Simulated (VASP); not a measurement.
A run of VASP 6.6.1 is set up as follows.

INCAR

```
PREC = Accurate ; ENCUT = 520
EDIFF = 1E-6 ; ISMEAR = -1
SIGMA = 0.1 ; LREAL = F
LASPH = T ; NELM = 80
ALGO = Normal ; ISIF = 2
LWAVE = F ; LCHARG = F
GGA = PE ; NBANDS = 24
```

File KPOINTS:

```
Automatic mesh
0
Gamma
  17 17 5
```

Contents of POSCAR:

```
Os
1.0
    2.7426891539      0.0000000000      0.0000000000
   -1.3713445769      2.3752384819      0.0000000000
    0.0000000000      0.0000000000      8.8041800882
Os
4
Direct
    1.0000000000      1.0000000000      0.0000000000
    1.0000000000      0.0000000000      0.5000000000
    0.3333333333      0.6666666667      0.2500000000
    0.6666666667      0.3333333333      0.7500000000
```

Potentials or basis: VASP PAW PBE potentials, release 64 (Os).

Command:

```sh
$ cat potpaw_PBE.64/Os/POTCAR > POTCAR
$ mpirun -np 1 vasp_std > vasp.out
```

(1) Estimate the band gap on the k mesh.

(2) Estimate the pressure.

Results:

(1) zero (bands 16 and 17 overlap by 3.61 eV).

(2) -0.3 GPa.

Caveat: spin-orbit coupling is left out, which moves the levels of the heavy elements.

The PBE single point behind this (4 atoms in its input) took 2.4 min on one MPI rank of AMD EPYC 7R43 (Zen 3). The host was shared, so the time is rough.
